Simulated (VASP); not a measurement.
# AlCr2C (P6_3/mmc) in VASP: a series of runs, part 2 of 2

VASP 6.6.1. Earlier steps stand in the parts before.

## 3. Single point, PBEsol (10.46 Å³/atom)

This run uses another cell than the first one, of 10.46 Å³/atom.

INCAR reads:

```
PREC     = Accurate       # precision mode
ENCUT    = 520            # plane-wave cutoff, eV
EDIFF    = 1E-7           # SCF threshold, eV
ISMEAR   = 0              # smearing method
SIGMA    = 0.1            # smearing width, eV
LREAL    = F              # projectors in reciprocal space
LASPH    = T              # aspherical terms in the spheres
NELM     = 100            # most SCF steps
ALGO     = Normal         # electronic algorithm
ISIF     = 2              # what is computed and relaxed
LWAVE    = F              # write WAVECAR
LCHARG   = F              # write CHGCAR
GGA      = PS             # functional
NBANDS   = 41             # bands
```

KPOINTS reads:

```
Automatic mesh
0
Gamma
  12 12 4
```

POSCAR reads:

```
AlCr2C
1.0
    2.7843494272      0.0000000000      0.0000000000
   -1.3921747136      2.4113173369      0.0000000000
    0.0000000000      0.0000000000     12.4631327281
Al Cr C
2 4 2
Direct
    0.6666666667      0.3333333333      0.2500000000
    0.3333333333      0.6666666667      0.7500000000
    0.3333333333      0.6666666667      0.4144969776
    0.6666666667      0.3333333333      0.9144969776
    0.6666666667      0.3333333333      0.5855030224
    0.3333333333      0.6666666667      0.0855030224
    0.0000000000      0.0000000000      0.5000000000
    0.0000000000      0.0000000000      0.0000000000
```

Potentials or basis: VASP PAW PBE potentials, release 64 (Al, Cr_pv, C).

Run with:

```
cat potpaw_PBE.64/Al/POTCAR potpaw_PBE.64/Cr_pv/POTCAR potpaw_PBE.64/C/POTCAR > POTCAR
mpirun -np 1 vasp_std > vasp.out
```

OUTCAR:

```text
PREC = Accurate
   ENCUT = 520
   EDIFF = 1E-7
   ISMEAR = 0
   LREAL = F
   LASPH = T
   NELM = 100
   ISIF = 2
   GGA = PS

 ion  position               nearest neighbor table
   1  0.667  0.333  0.250-   3 2.61   6 2.61   3 2.61   6 2.61   3 2.61   6 2.61
   2  0.333  0.667  0.750-   4 2.61   5 2.61   4 2.61   5 2.61   4 2.61   5 2.61
   3  0.333  0.667  0.414-   7 1.93   7 1.93   7 1.93   1 2.61   1 2.61   1 2.61   5 2.67   5 2.67
                             5 2.67
   4  0.667  0.333  0.914-   8 1.93   8 1.93   8 1.93   2 2.61   2 2.61   2 2.61   6 2.67   6 2.67
                             6 2.67
   5  0.667  0.333  0.586-   7 1.93   7 1.93   7 1.93   2 2.61   2 2.61   2 2.61   3 2.67   3 2.67
[... 1277 lines left out ...]
  in kB       67.6621730     67.6621730     65.8842357      0.0000000      0.0000000      0.0000000
  external PRESSURE =      67.0695272 kB  Pullay stress =       0.0000000 kB

 VOLUME and BASIS-vectors are now :
 -----------------------------------------------------------------------------
  energy-cutoff  :      520.00
  volume of cell :       83.68
      direct lattice vectors                 reciprocal lattice vectors
     2.784349427  0.000000000  0.000000000     0.359150324  0.207355536  0.000000000
    -1.392174714  2.411317337  0.000000000     0.000000000  0.414711073  0.000000000
     0.000000000  0.000000000 12.463132728     0.000000000  0.000000000  0.080236649

 POSITION                                       TOTAL-FORCE (eV/Angst)
 -----------------------------------------------------------------------------------
      1.39217      0.80377      3.11578         0.000000     -0.000000      0.000000
     -0.00000      1.60754      9.34735         0.000000     -0.000000     -0.000000
     -0.00000      1.60754      5.16593        -0.000000      0.000000     -0.039298
      1.39217      0.80377     11.39750        -0.000000     -0.000000     -0.039298
      1.39217      0.80377      7.29720         0.000000     -0.000000      0.039298
     -0.00000      1.60754      1.06564         0.000000      0.000000      0.039298
      0.00000      0.00000      6.23157         0.000000     -0.000000      0.000000
      0.00000      0.00000      0.00000         0.000000     -0.000000      0.000000
 -----------------------------------------------------------------------------------
    total drift:                               -0.000000      0.000000     -0.000000

  FREE ENERGIE OF THE ION-ELECTRON SYSTEM (eV)
  ---------------------------------------------------
  free  energy   TOTEN  =       -70.2183621720 eV

  energy  without entropy=      -70.1889630765  energy(sigma->0) =      -70.20366262
```

OSZICAR:

```text
N       E                     dE             d eps       ncg     rms          rms(c)
DAV:   1     0.747000958836E+03    0.74700E+03   -0.33557E+04  4682   0.172E+03
DAV:   2    -0.198797006842E+02   -0.76688E+03   -0.73758E+03  4692   0.516E+02
DAV:   3    -0.841764031689E+02   -0.64297E+02   -0.62226E+02  5988   0.149E+02
DAV:   4    -0.862907143271E+02   -0.21143E+01   -0.20833E+01  5828   0.250E+01
DAV:   5    -0.863334503281E+02   -0.42736E-01   -0.42689E-01  5900   0.385E+00    0.477E+01
DAV:   6    -0.767619065640E+02    0.95715E+01   -0.21167E+02  6145   0.976E+01    0.207E+01
DAV:   7    -0.709570876246E+02    0.58048E+01   -0.67268E+01  5867   0.589E+01    0.106E+01
DAV:   8    -0.702926434189E+02    0.66444E+00   -0.47676E+00  5618   0.137E+01    0.309E+00
DAV:   9    -0.702229106657E+02    0.69733E-01   -0.48562E-01  6117   0.430E+00    0.788E-01
DAV:  10    -0.702188515972E+02    0.40591E-02   -0.31959E-02  5590   0.141E+00    0.277E-01
DAV:  11    -0.702183887070E+02    0.46289E-03   -0.37442E-03  6519   0.297E-01    0.947E-02
DAV:  12    -0.702183627023E+02    0.26005E-04   -0.28955E-04  6419   0.133E-01    0.257E-02
DAV:  13    -0.702183641269E+02   -0.14246E-05   -0.28762E-05  6262   0.387E-02    0.104E-02
DAV:  14    -0.702183621525E+02    0.19744E-05   -0.21919E-06  6812   0.141E-02    0.199E-03
DAV:  15    -0.702183621720E+02   -0.19526E-07   -0.27460E-07  4457   0.389E-03
   1 F= -.70218362E+02 E0= -.70203663E+02  d E =-.293991E-01
```

Wall time 2 min (1 thread of AMD EPYC 9R45 (Zen 5), shared host); peak memory 0.29 GiB.

What came out:

| Property | Result |
| --- | --- |
| Free energy | -70.2184 eV |
| Pressure | 6.7 GPa |
| Largest force | 0.039 eV/Å |
| Band gap on the k mesh | zero (bands 31 and 32 overlap by 0.91 eV) |

Forces in eV/Å, atoms in the order of the input:
```
Al   0.000  0.000  0.000
Al   0.000  0.000  0.000
Cr   0.000  0.000 -0.039
Cr   0.000  0.000 -0.039
Cr   0.000  0.000  0.039
Cr   0.000  0.000  0.039
C    0.000  0.000  0.000
C    0.000  0.000  0.000
```

Levels at points of the mesh, in eV from the Fermi level:
| k point | band 29 | band 30 | band 31 | band 32 | band 33 | band 34 |
| --- | --- | --- | --- | --- | --- | --- |
| (0.00, 0.00, 0.00) | -1.10 | -1.10 | -0.21 | -0.21 | -0.18 | -0.18 |
| (0.50, 0.00, 0.00) | 0.14 | 0.33 | 0.45 | 0.46 | 0.93 | 0.95 |
| (0.00, 0.00, 0.50) | -1.11 | -1.11 | -0.19 | -0.19 | -0.19 | -0.19 |
| (0.50, 0.00, 0.50) | 0.31 | 0.31 | 0.38 | 0.38 | 0.94 | 0.94 |

Caveat: the cell stands under pressure; the PAW data sets were made with another functional, which shifts forces and pressure a little; the run has no spin polarisation.

## 4. Single point, PBEsol

This run uses another cell than the first one, of 10.78 Å³/atom.

INCAR reads:

```
SYSTEM = AlCr2C
  ALGO = Normal
  EDIFF = 1E-6
  ENCUT = 520
  GGA = PS
  ISIF = 2
  ISMEAR = 0
  LASPH = .TRUE.
  LCHARG = .TRUE.
  LELF = .TRUE.
  LREAL = .FALSE.
  LVHAR = .TRUE.
  LWAVE = .FALSE.
  NBANDS = 41
  NELM = 80
  PREC = Accurate
  SIGMA = 0.1
```

KPOINTS reads:

```
k-points
0
G
  12 12 4
  0 0 0
```

POSCAR reads:

```
AlCr2C
1.0
    2.8135926137      0.0000000000      0.0000000000
   -1.4067963069      2.4366426794      0.0000000000
    0.0000000000      0.0000000000     12.5828937491
Al Cr C
2 4 2
Direct
    0.6666666667      0.3333333333      0.2500000000
    0.3333333333      0.6666666667      0.7500000000
    0.3333333333      0.6666666667      0.4156140101
    0.6666666667      0.3333333333      0.9156140101
    0.6666666667      0.3333333333      0.5843859899
    0.3333333333      0.6666666667      0.0843859899
    0.0000000000      0.0000000000      0.5000000000
    0.0000000000      0.0000000000      0.0000000000
```

Run with:

```
cat potpaw_PBE.64/Al/POTCAR potpaw_PBE.64/Cr_pv/POTCAR potpaw_PBE.64/C/POTCAR > POTCAR
mpirun -np 1 vasp_std > vasp.out
```

Wall time 2 min (1 thread of AMD EPYC 9R45 (Zen 5), shared host); peak memory 0.29 GiB.

The run converged. Its results:

```
Free energy            : -70.2714 eV
Pressure               : 0.1 GPa
Largest force          : 0.030 eV/Å
Band gap on the k mesh : zero (bands 31 and 32 overlap by 0.89 eV)
```

Forces in eV/Å, atoms in the order of the input:
```
Al   0.000  0.000  0.000
Al   0.000  0.000  0.000
Cr   0.000  0.000 -0.030
Cr   0.000  0.000 -0.030
Cr   0.000  0.000  0.030
Cr   0.000  0.000  0.030
C    0.000  0.000  0.000
C    0.000  0.000  0.000
```

Stress tensor (GPa, compression positive):
```
0.19 0.00 0.00
0.00 0.19 0.00
0.00 0.00 0.04
```

Levels at points of the mesh, in eV from the Fermi level:
```csv
k point,band 29,band 30,band 31,band 32,band 33,band 34
"(0.00, 0.00, 0.00)",-1.09,-1.09,-0.21,-0.21,-0.18,-0.18
"(0.50, 0.00, 0.00)",0.14,0.33,0.43,0.45,0.86,0.87
"(0.00, 0.00, 0.50)",-1.10,-1.10,-0.19,-0.19,-0.19,-0.19
"(0.50, 0.00, 0.50)",0.30,0.30,0.39,0.39,0.86,0.86
```

Caveat: the PAW data sets were made with another functional, which shifts forces and pressure a little; the run has no spin polarisation. Spin polarisation is off, so any magnetic state and its effect on volume and gap are missing.

## 5. Overview

```tsv
cell	gap on the mesh (eV)	pressure (GPa)	largest force (eV/Å)
a = 2.754, b = 2.754, c = 12.345 Å, angles 90.0, 90.0, 120.0°, 8 atoms, atomic positions A	none	14.4	0.04
a = 2.784, b = 2.784, c = 12.463 Å, angles 90.0, 90.0, 120.0°, 8 atoms, atomic positions B	none	6.7	0.04
a = 2.814, b = 2.814, c = 12.583 Å, angles 90.0, 90.0, 120.0°, 8 atoms, atomic positions C	none	0.1	0.03
```

Alike in all rows: task single point; level PBEsol; potentials or basis VASP PAW PBE potentials, release 64 (Al, Cr_pv, C); no spin polarisation; k mesh 12 × 12 × 4; cutoff (eV) 520; smearing gaussian 0.1 eV.

Caveats: the PAW data sets were made with another functional, which shifts forces and pressure a little; the run has no spin polarisation; the cell stands under pressure (at least some runs).

Absolute energies hang on the potentials; compare differences alone.
